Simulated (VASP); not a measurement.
# H22C6O5 in VASP: notebook, part 2 of 2

VASP 6.6.1. Earlier steps stand in the parts before.

**3. Single point, PBE**

The input, INCAR:

```
  PREC = Accurate
  ENCUT = 520
  EDIFF = 1E-6
  ISMEAR = -1
  SIGMA = 0.02
  LREAL = Auto
  LASPH = True
  NELM = 120
  ALGO = Normal
  ISIF = 2
  LWAVE = False
  LCHARG = True
  GGA = PE
  LELF = True
  LVHAR = True
  NBANDS = 60
  GGA_COMPAT = False
```

The input, KPOINTS:

```
regular mesh
0
Gamma
  1 1 1
```

The input, POSCAR:

```
H22C6O5
1.0
    7.1465690000      0.0000000000      0.0000000000
    0.0000000000      7.1465690000      0.0000000000
    0.0000000000      0.0000000000      7.1465690000
C O H
6 5 22
Direct
    0.9663938038      0.8700118896      0.2883481570
    0.9025309907      0.8166016448      0.0952065250
    0.9549897300      0.2594951507      0.6305263407
    0.2946029067      0.4348100466      0.1421941074
    0.7179389159      0.2945049576      0.1814017328
    0.3902851844      0.6894637133      0.6316317662
    0.7040441364      0.8231502417      0.0833686766
    1.0633074417      0.1201135818      0.7280976368
    0.2005158000      0.3823653000     -0.0257746060
    0.5927319809      0.1471475333      0.2318035410
    0.5809221180      0.7582799522      0.7019872053
    0.6652283075      0.8032805672     -0.0461899969
    0.9564589665      0.9252411892     -0.0047575277
    0.9652044219      0.6784234505      0.0509195392
    1.1105888714      0.9002221905      0.2770980033
    0.8937435572      0.9990248467      0.3495943298
    0.9541081881      0.7493805769      0.3853737367
    0.8811361088      0.1787710998      0.5220826945
    1.1545820099      0.1848299513      0.8026089163
    0.8577962376      0.3324252519      0.7129575045
    1.0324534752      0.3846041366      0.5721766627
    0.3841843548      0.3190202180      0.1704314336
    0.0699916282      0.3942871048     -0.0013433019
    0.3751870303      0.5650123857      0.1244093494
    0.1904690209      0.4462281131      0.2590613762
    0.7395436887      0.2913705864      0.0265861842
    0.6625137181      0.0264882351      0.1749510849
    0.6572944304      0.4239656820      0.2163555687
    0.8561450956      0.3078260351      0.2443270330
    0.3828130674      0.5384681796      0.6359135412
    0.6030726073      0.8411588834      0.5970697267
    0.2777556615      0.7369550339      0.7327991936
    0.3433955511      0.7350940011      0.4978612814
```

Potentials or basis: VASP PAW PBE potentials, release 64 (C, O, H).

Launch:

```sh
> cat potpaw_PBE.64/C/POTCAR potpaw_PBE.64/O/POTCAR potpaw_PBE.64/H/POTCAR > POTCAR
> mpirun -np 1 vasp_gam > vasp.out
```

OUTCAR:

```text
PREC = Accurate
   ENCUT = 520
   EDIFF = 1E-6
   ISMEAR = -1
   LREAL = Auto
   LASPH = True
   NELM = 120
   ISIF = 2
   GGA = PE

 ion  position               nearest neighbor table
   1  0.966  0.870  0.288-  15 1.06  17 1.11  16 1.15   2 1.50
   2  0.903  0.817  0.095-  13 1.12  14 1.13   7 1.42   1 1.50
   3  0.955  0.259  0.631-  20 1.05  18 1.10  21 1.13   8 1.44
   4  0.295  0.435  0.142-  22 1.07  24 1.10  25 1.12   9 1.43
   5  0.718  0.295  0.181-  28 1.05  29 1.09  26 1.12  10 1.43
   6  0.390  0.689  0.632-  33 1.06  30 1.08  32 1.13  11 1.53
   7  0.704  0.823  0.083-  12 0.98   2 1.42
   8  0.063  0.120  0.728-  19 0.96   3 1.44
   9  0.201  0.382  0.974-  23 0.95   4 1.43
  10  0.593  0.147  0.232-  27 1.08   5 1.43
  11  0.581  0.758  0.702-  31 0.97   6 1.53
  12  0.665  0.803  0.954-   7 0.98
  13  0.956  0.925  0.995-   2 1.12
  14  0.965  0.678  0.051-   2 1.13
  15  0.111  0.900  0.277-   1 1.06
  16  0.894  0.999  0.350-   1 1.15
  17  0.954  0.749  0.385-   1 1.11
[... 14 lines left out ...]
  32  0.278  0.737  0.733-   6 1.13
  33  0.343  0.735  0.498-   6 1.06
[... 226 lines left out ...]
 fundamental gap:      4.6730422135
 Fermi energy:        -2.4001565652

 k-point     1 :       0.0000    0.0000    0.0000
  band No.  band energies     occupation
      1     -23.0404      2.00000
      2     -22.9611      2.00000
      3     -22.3972      2.00000
      4     -22.1350      2.00000
      5     -21.6841      2.00000
      6     -15.8445      2.00000
[... 42 lines left out ...]
     49       5.2223      0.00000
     50       5.4391      0.00000
 [bands above 50 left out]

------------------------ aborting loop because EDIFF is reached ----------------------------------------

  FORCE on cell =-STRESS in cart. coord.  units (eV):
  Direction    XX          YY          ZZ          XY          YZ          ZX
  --------------------------------------------------------------------------------------
  -------------------------------------------------------------------------------------
  Total        4.0544039     -1.2503796      2.7074944     -1.1644340     -1.3895082      1.2396652
  in kB       17.7969189     -5.4885762     11.8846223     -5.1113155     -6.0992848      5.4415448
  external PRESSURE =       8.0643216 kB  Pullay stress =       0.0000000 kB

 VOLUME and BASIS-vectors are now :
 -----------------------------------------------------------------------------
  energy-cutoff  :      520.00
  volume of cell :      365.00
      direct lattice vectors                 reciprocal lattice vectors
     7.146569000  0.000000000  0.000000000     0.139927285  0.000000000  0.000000000
     0.000000000  7.146569000  0.000000000     0.000000000  0.139927285  0.000000000
     0.000000000  0.000000000  7.146569000     0.000000000  0.000000000  0.139927285

 POSITION                                       TOTAL-FORCE (eV/Angst)
 -----------------------------------------------------------------------------------
      6.90640      6.21760      2.06070        -1.300337     -0.168743      0.980836
      6.45000      5.83590      0.68040         0.943056      0.730225     -1.127286
      6.82490      1.85450      4.50610         1.260332     -0.471205     -1.102755
      2.10540      3.10740      1.01620        -0.765427      0.291765      0.634208
      5.13080      2.10470      1.29640        -0.040477     -0.484747     -1.456668
      2.78920      4.92730      4.51400        -0.264041      0.063851      3.127075
[... 25 lines left out ...]
      1.98500      5.26670      5.23700         0.830369     -0.074107     -0.475153
      2.45410      5.25340      3.55800         0.468383      0.743277     -1.172864
 -----------------------------------------------------------------------------------
    total drift:                                0.005643     -0.001949     -0.001838

  FREE ENERGIE OF THE ION-ELECTRON SYSTEM (eV)
  ---------------------------------------------------
  free  energy   TOTEN  =      -167.4075337394 eV

  energy  without entropy=     -167.4075337394  energy(sigma->0) =     -167.40753374
```

stdout:

```text
POSCAR found type information on POSCAR C O H
 POSCAR found :  3 types and      33 ions
 scaLAPACK will be used
 LDA part: xc-table for (Slater+PW92), standard interpolation
 POSCAR, INCAR and KPOINTS ok, starting setup
 FFT: planning ... GRIDC
 FFT: planning ... GRID_SOFT
 FFT: planning ... GRID
 WAVECAR not read
 entering main loop
```

Run time: 66 s. Hardware: 1 thread of Intel Xeon 8481C, shared host; peak memory 0.36 GiB.

What came out:

* Free energy: -167.4075 eV
* Pressure: 0.8 GPa
* Largest force: 3.139 eV/Å
* Band gap on the k mesh: 4.67 eV

Forces on the atoms (eV/Å):
```
C   -1.300 -0.169  0.981
C    0.943  0.730 -1.127
C    1.260 -0.471 -1.103
C   -0.765  0.292  0.634
C   -0.040 -0.485 -1.457
C   -0.264  0.064  3.127
O   -0.407 -0.490  0.515
O   -0.663  0.200 -0.797
O    0.198  0.116 -0.764
O    2.396 -1.590 -0.457
O   -2.211 -0.618 -1.463
H   -0.224  0.021 -0.466
H    0.034 -0.565  0.184
H   -0.521  0.552  0.232
H    1.505  0.433  0.108
H    0.551 -1.287 -0.666
H   -0.207  0.424  0.039
H    0.008  0.573  0.036
H    0.647  0.473  0.686
H   -1.594  0.383  1.480
H    0.299 -1.104 -0.169
H    0.700 -0.492  0.580
H   -0.979  0.080 -0.073
H   -0.182  0.053  0.003
H    0.585  0.181 -0.370
H   -0.017  0.198  0.271
H   -1.882  1.280  0.750
H   -0.964  1.456  0.219
H    0.475 -0.869  0.565
H    0.455 -0.568  0.014
H    0.865  0.532  0.134
H    0.830 -0.074 -0.475
H    0.468  0.743 -1.173
```

Stress tensor (GPa, compression positive):
```
 1.78 -0.51  0.54
-0.51 -0.55 -0.61
 0.54 -0.61  1.19
```

Caveat: the k points lie up to 0.88 Å⁻¹ apart.
